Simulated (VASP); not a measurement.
# Bi (R-3m) in VASP: notebook

Bi is run at these levels: PBE; tasks: single point.

Everything below comes from runs of VASP 6.6.1. Logs are shortened: lines on timing, memory, paths and dates and some standing lists are left out, and cuts for length are marked.

## 1. The cell of the first run

It takes space group R-3m (No. 166, trigonal). Conventional cell: a = 2.875 Å, b = 2.875 Å, c = 6.955 Å, α = 90.00°, β = 90.00°, γ = 120.00°. Bi (site symmetry -3m) has 12 Bi at 2.85 to 2.87 Å within 3.8 Å.

## 2. Single point, PBE

INCAR

```
  PREC = Accurate
  ENCUT = 520
  EDIFF = 1E-6
  ISMEAR = -1
  SIGMA = 0.05
  LREAL = False
  LASPH = True
  NELM = 100
  ALGO = Normal
  ISIF = 2
  LWAVE = False
  LCHARG = False
  GGA = PE
  NBANDS = 22
```

KPOINTS

```
regular mesh
0
Gamma
  11 11 11
```

POSCAR

```
Bi
1.0
    1.4373927235     -0.8298790759      4.6368178552
    0.0000000000      1.6597581517      4.6368178552
   -1.4373927235     -0.8298790759      4.6368178552
Bi
2
Direct
    0.2500000041      0.2500000041      0.2500000041
   -0.2500000041     -0.2500000041     -0.2500000041
```

Potentials or basis: VASP PAW PBE potentials, release 64 (Bi_d).

Launch:

```sh
$ cat potpaw_PBE.64/Bi_d/POTCAR > POTCAR
$ mpirun -np 1 vasp_std > vasp.out
```

OUTCAR:

```text
PREC = Accurate
   ENCUT = 520
   EDIFF = 1E-6
   ISMEAR = -1
   LREAL = False
   LASPH = True
   NELM = 100
   ISIF = 2
   GGA = PE

 ion  position               nearest neighbor table
   1  0.250  0.250  0.250-   2 2.85   2 2.85   2 2.85   2 2.85   2 2.85   2 2.85
   2  0.750  0.750  0.750-   1 2.85   1 2.85   1 2.85   1 2.85   1 2.85   1 2.85

  LATTYP: Found a trigonal (rhomboedric) cell.
 ALAT       =     4.9249240547
 COS(alpha) =     0.8296344404

  Lattice vectors:

 A1 = (   1.4373927235,  -0.8298790759,   4.6368178552)
 A2 = (   0.0000000000,   1.6597581517,   4.6368178552)
 A3 = (  -1.4373927235,  -0.8298790759,   4.6368178552)

Analysis of symmetry for initial positions (statically):
=====================================================================
 Subroutine PRICEL returns following result:

  LATTYP: Found a trigonal (rhomboedric) cell.
 ALAT       =     2.8512835016
 COS(alpha) =     0.4917234123

  Lattice vectors:

 A1 = (   1.4373927235,   0.8298790758,   2.3184090417)
 A2 = (  -1.4373927235,   0.8298790759,   2.3184088135)
 A3 = (   0.0000000000,  -1.6597581518,   2.3184090417)

   2 primitive cells build up your supercell.

 Routine SETGRP: Setting up the symmetry group for a
 trigonal (rhombohedral) supercell.

 Subroutine GETGRP returns: Found 12 space group operations
 (whereof 12 operations were pure point group operations)
 out of a pool of 12 trial point group operations.

The static configuration has the point symmetry D_3d.

Analysis of symmetry for dynamics (positions and initial velocities):
=====================================================================
 Subroutine PRICEL returns following result:

  LATTYP: Found a trigonal (rhomboedric) cell.
 ALAT       =     2.8512835016
 COS(alpha) =     0.4917234123

  Lattice vectors:

 A1 = (   1.4373927235,   0.8298790758,   2.3184090417)
 A2 = (  -1.4373927235,   0.8298790759,   2.3184088135)
 A3 = (   0.0000000000,  -1.6597581518,   2.3184090417)

   2 primitive cells build up your supercell.

 Routine SETGRP: Setting up the symmetry group for a
 trigonal (rhombohedral) supercell.

 Subroutine GETGRP returns: Found 12 space group operations
 (whereof 12 operations were pure point group operations)
 out of a pool of 12 trial point group operations.

The dynamic configuration has the point symmetry D_3d.

 Subroutine INISYM returns: Found 12 space group operations
 (whereof 12 operations are pure point group operations),
 and found     2 'primitive' translations

----------------------------------------------------------------------------------------

                                     Primitive cell

  volume of cell :      16.5933

  direct lattice vectors                    reciprocal lattice vectors
     1.437392723  0.829879076  2.318409042     0.347852035  0.200832479  0.143776762
    -1.437392723  0.829879076  2.318408814    -0.347852058  0.200832479  0.143776762
     0.000000000 -1.659758152  2.318409042    -0.000000011 -0.401664938  0.143776762

  length of vectors
     2.851283502  2.851283316  2.851283502     0.426622175  0.426622193  0.426622175

  position of ions in fractional coordinates (direct lattice)
     0.500000000  0.500000000  0.500000000

  ion indices of the primitive-cell ions
   primitive index   ion index
                 1           1

----------------------------------------------------------------------------------------

 KPOINTS: regular mesh

Automatic generation of k-mesh.
 Grid dimensions read from file:
 generate k-points for:   11   11   11

 Generating k-lattice:

  Cartesian coordinates                     Fractional coordinates (reciprocal lattice)
     0.031622913 -0.018257497  0.006535307     0.090909091  0.000000000  0.000000000
     0.000000000  0.036514995  0.006535307    -0.000000000  0.090909091 -0.000000000
    -0.031622913 -0.018257497  0.006535307     0.000000000  0.000000000  0.090909091

  Length of vectors
     0.037095217  0.037095217  0.037095217

  Shift w.r.t. Gamma in fractional coordinates (k-lattice)
     0.000000000  0.000000000  0.000000000

 Subroutine IBZKPT returns following result:
 ===========================================

 Found    146 irreducible k-points:

 Following reciprocal coordinates:
            Coordinates               Weight
  0.000000  0.000000  0.000000      1.000000
  0.090909 -0.000000 -0.000000      6.000000
  0.181818 -0.000000 -0.000000      6.000000
  0.272727 -0.000000 -0.000000      6.000000
  0.363636 -0.000000  0.000000      6.000000
  0.454545 -0.000000 -0.000000      6.000000
[... 16 lines left out ...]
 -0.272727  0.181818  0.000000     12.000000
 -0.181818  0.181818  0.000000      6.000000
 [... further k-points ...]
   k-points           NKPTS =    146   k-points in BZ     NKDIM =    146   number of bands    NBANDS=     22
   number of dos      NEDOS =    301   number of ions     NIONS =      2
   total plane-waves  NPLWV =  64000
   dimension x,y,z NGX =    40 NGY =   40 NGZ =   40
   dimension x,y,z NGXF=    80 NGYF=   80 NGZF=   80
   ions per type =               2
   NGX,Y,Z   is equivalent  to a cutoff of  13.50, 13.50, 13.50 a.u.
   NGXF,Y,Z  is equivalent  to a cutoff of  27.00, 27.00, 27.00 a.u.
 SYSTEM =  unknown system
   PREC   = accura    normal or accurate (medium, high low for compatibility)
   ISTART =      0    job   : 0-new  1-cont  2-samecut
   ICHARG =      2    charge: 1-file 2-atom 10-const
   ISPIN  =      1    spin polarized calculation?
   LNONCOLLINEAR =      F non collinear calculations
   LSORBIT =      F    spin-orbit coupling
   LASPH  =      T    aspherical Exc in radial PAW
   ENCUT  =  520.0 eV  38.22 Ry    6.18 a.u.   9.16  9.16  9.16*2*pi/ulx,y,z
   NELM   =    100;   NELMIN=  2; NELMDL= -5     # of ELM steps
   EDIFF  = 0.1E-05   stopping-criterion for ELM
   LREAL  =      F    real-space projection
   EDIFFG = 0.1E-04   stopping-criterion for IOM
   NSW    =      0    number of steps for IOM
   IBRION =     -1    ionic relax: 0-MD 1-quasi-New 2-CG
   NFREE  =      0    steps in history (QN), initial steepest desc. (CG)
   ISIF   =      2    stress and relaxation
   ISYM   =      2    0-nonsym 1-usesym 2-fastsym
   POTIM  = 0.5000    time-step for ionic-motion
   TEBEG  =    0.0;   TEEND  =   0.0 temperature during run
   PSTRESS=    0.0 pullay stress
   NELECT =      30.0000    total number of electrons
   NUPDOWN=      -1.0000    fix difference up-down
   EMIN   =  10.00;   EMAX   =-10.00  energy-range for DOS
   EFERMI =   0.00;   METHOD = LEGACY
   ISMEAR =    -1;   SIGMA  =   0.05  broadening in eV -4-tet -1-fermi 0-gaus
   EFERMI_NEDOS =   21; number of points for ismear=-14 and -15
   IALGO  =     38    algorithm
   IMIX   =      4    mixing-type and parameters
     AMIX     =   0.40;   BMIX     =  1.00
     AMIX_MAG =   1.60;   BMIX_MAG =  1.00
  volume/ion in A,a.u.               =      16.59       111.98
  Fermi-wavevector in a.u.,A,eV,Ry     =   1.582929  2.991302 34.091626  2.505664
  Thomas-Fermi vector in A             =   2.682777
   LORBIT       =      0    0 simple, 1 ext, 2 COOP (PROOUT), +10 PAW based schemes
   GGA     = PE    functional components
   LHFCALC =     F    Hartree Fock is set to
   AEXX    =    0.0000 exact exchange contribution
   IVDW    =     0    specifies the selected vdW correction
   LEPSILON=     F    determine dielectric tensor
   LRPA    =     F    only Hartree local field effects (RPA)
 non-spin polarized calculation
  energy-cutoff  :      520.00
  volume of cell :       33.19
 maximum number of plane-waves:       912
 NGX is ok and might be reduce to    40

 number of electron      29.9999997 magnetization

 Free energy of the ion-electron system (eV)
  ---------------------------------------------------
  ext. energy  EPLUGINS =         0.00000000
  ---------------------------------------------------
  free energy    TOTEN  =         0.40821522 eV

  energy without entropy =        0.41547823  energy(sigma->0) =        0.41184673

 E-fermi :  18.7355     XC(G=0): -13.6807

 val. band max:       18.7082397471   @ k =   0.3636   0.1818   0.1818
 cond. band min:      18.7493234293   @ k =  -0.1818  -0.2727   0.0909
 fundamental gap:      0.0410836822
 Fermi energy:        18.7354855215

 k-point     1 :       0.0000    0.0000    0.0000
  band No.  band energies     occupation
      1      -6.1221      2.00000
      2      -5.8501      2.00000
      3      -5.8501      2.00000
      4      -5.8143      2.00000
      5      -5.7939      2.00000
      6      -5.7939      2.00000
[... 14 lines left out ...]
     21      31.7613      0.00000
     22      31.7618      0.00000

 k-point     2 :       0.0909   -0.0000   -0.0000
  band No.  band energies     occupation
      1      -6.0661      2.00000
      2      -5.8701      2.00000
      3      -5.8077      2.00000
      4      -5.8051      2.00000
      5      -5.7756      2.00000
      6      -5.7296      2.00000
[... 14 lines left out ...]
     21      32.2388      0.00000
     22      32.3260      0.00000

 k-point     3 :       0.1818   -0.0000   -0.0000
  band No.  band energies     occupation
      1      -5.9926      2.00000
      2      -5.9297      2.00000
      3      -5.7698      2.00000
      4      -5.6953      2.00000
      5      -5.6778      2.00000
      6      -5.5562      2.00000
[... 14 lines left out ...]
     21      30.0211      0.00000
     22      33.3113      0.00000
[... 476 lines left out ...]
 k-point    23 :      -0.2727    0.1818    0.0000
  band No.  band energies     occupation
      1      -5.9248      2.00000
      2      -5.8523      2.00000
      3      -5.8130      2.00000
      4      -5.7551      2.00000
      5      -5.5796      2.00000
      6      -5.4617      2.00000
[... 14 lines left out ...]
     21      31.1001      0.00000
     22      32.6142      0.00000

 k-point    24 :      -0.1818    0.1818    0.0000
  band No.  band energies     occupation
      1      -5.8973      2.00000
      2      -5.8712      2.00000
      3      -5.7791      2.00000
      4      -5.7674      2.00000
      5      -5.5144      2.00000
      6      -5.4959      2.00000
[... 14 lines left out ...]
     21      29.9185      0.00000
     22      31.7164      0.00000

 [... further k-points ...]

------------------------ aborting loop because EDIFF is reached ----------------------------------------

  FORCE on cell =-STRESS in cart. coord.  units (eV):
  Direction    XX          YY          ZZ          XY          YZ          ZX
  --------------------------------------------------------------------------------------
  -------------------------------------------------------------------------------------
  Total       31.5820911     31.5820911     31.5689134      0.0000000     -0.0000000     -0.0000000
  in kB     1524.7193828   1524.7193829   1524.0831883      0.0000000     -0.0000000     -0.0000000
  external PRESSURE =    1524.5073180 kB  Pullay stress =       0.0000000 kB

 VOLUME and BASIS-vectors are now :
 -----------------------------------------------------------------------------
  energy-cutoff  :      520.00
  volume of cell :       33.19
      direct lattice vectors                 reciprocal lattice vectors
     1.437392723 -0.829879076  4.636817855     0.347852046 -0.200832472  0.071888382
     0.000000000  1.659758152  4.636817855     0.000000000  0.401664945  0.071888382
    -1.437392723 -0.829879076  4.636817855    -0.347852046 -0.200832472  0.071888382

 POSITION                                       TOTAL-FORCE (eV/Angst)
 -----------------------------------------------------------------------------------
      0.00000     -0.00000      3.47761         0.000000      0.000000     -0.000000
      0.00000     -0.00000     10.43284         0.000000      0.000000      0.000000
 -----------------------------------------------------------------------------------
    total drift:                               -0.000000     -0.000000      0.000000

  FREE ENERGIE OF THE ION-ELECTRON SYSTEM (eV)
  ---------------------------------------------------
  free  energy   TOTEN  =         0.4082152200 eV

  energy  without entropy=        0.4154782340  energy(sigma->0) =        0.41184673
```

It took 5.3 min on 1 thread of AMD EPYC 7R13, shared host; peak memory 0.28 GiB.

What came out:

| Quantity | Value |
| --- | --- |
| Free energy | 0.4082 eV |
| Pressure | 152.5 GPa |
| Band gap on the k mesh | zero (bands 15 and 16 overlap by 11.74 eV) |

Caveat: the cell stands under pressure; spin-orbit coupling is left out, which moves the levels of the heavy elements.

## 3. Single point, PBE (16.59 Å³/atom)

INCAR

```
SYSTEM = Bi
ALGO = Normal ; EDIFF = 1E-7
ENCUT = 520 ; GGA = PE
ISIF = 2 ; ISMEAR = -1
LASPH = .TRUE. ; LCHARG = .FALSE.
LREAL = .FALSE. ; LWAVE = .FALSE.
NBANDS = 22 ; NELM = 100
PREC = Accurate ; SIGMA = 0.05
```

KPOINTS

```
k-points
0
G
  11 11 11
  0 0 0
```

POSCAR is that of step 2.

Potentials or basis: VASP PAW PBE potentials, release 64 (Bi_d).

Launch:

```sh
$ cat potpaw_PBE.64/Bi_d/POTCAR > POTCAR
$ mpirun -np 1 vasp_std > vasp.out
```

Run time: 5.7 min. Hardware: 1 thread of AMD EPYC 7R13, shared host; peak memory 0.28 GiB.

Results (log left out):

```yaml
Free_energy: 0.4082 eV
Pressure: 152.5 GPa
Band_gap_on_the_k_mesh: zero (bands 15 and 16 overlap by 11.74 eV)
```

Levels at points of the mesh, in eV from the Fermi level:
```
           k point  band 11  band 12  band 13  band 14  band 15  band 16  band 17  band 18  band 19  band 20
(0.00, 0.00, 0.00)   -20.26   -12.15   -10.34     6.16     6.16     6.89     7.30     9.24     9.24     9.76
```

Caveat: the cell stands under pressure; spin-orbit coupling is left out, which moves the levels of the heavy elements.

## 4. Single point, PBE

This run uses another cell than the first one, of 19.17 Å³/atom.

INCAR

```
SYSTEM = Bi
PREC = Accurate
ENCUT = 520
EDIFF = 1E-6
ISMEAR = -1
SIGMA = 0.05
LREAL = .False.
LASPH = .True.
NELM = 60
ALGO = Normal
ISIF = 2
LWAVE = .False.
LCHARG = .False.
GGA = PE
NBANDS = 22
```

KPOINTS

```
regular mesh
0
Gamma
  11 11 11
  0 0 0
```

POSCAR

```
Bi
1.0
    1.5103693872     -0.8720121723      4.8528336102
    0.0000000000      1.7440243446      4.8528336102
   -1.5103693872     -0.8720121723      4.8528336102
Bi
2
Direct
    0.2499999936      0.2499999936      0.2499999936
   -0.2499999936     -0.2499999936     -0.2499999936
```

Launch:

```sh
$ cat potpaw_PBE.64/Bi_d/POTCAR > POTCAR
$ mpirun -np 1 vasp_std > vasp.out
```

Wall time 5.2 min (1 thread of AMD EPYC 7R13, shared host); peak memory 0.3 GiB.

The run converged. Its results:

```yaml
Free_energy: -3.2945 eV
Pressure: 84.1 GPa
Band_gap_on_the_k_mesh: zero (bands 15 and 16 overlap by 10.26 eV)
```

Stress tensor (GPa, compression positive):
```
84.20  0.00  0.00
 0.00 84.20  0.00
 0.00  0.00 83.92
```

Levels at points of the mesh, in eV from the Fermi level:
```csv
k point,band 12,band 13,band 14,band 15,band 16,band 17,band 18,band 19
"(0.00, 0.00, 0.00)",-11.73,-8.94,5.40,5.40,7.51,7.93,8.33,8.33
```

Caveat: the cell stands under pressure; spin-orbit coupling is left out, which moves the levels of the heavy elements.

The gap in the log of VASP goes by the Fermi energy; the results here count the filled bands.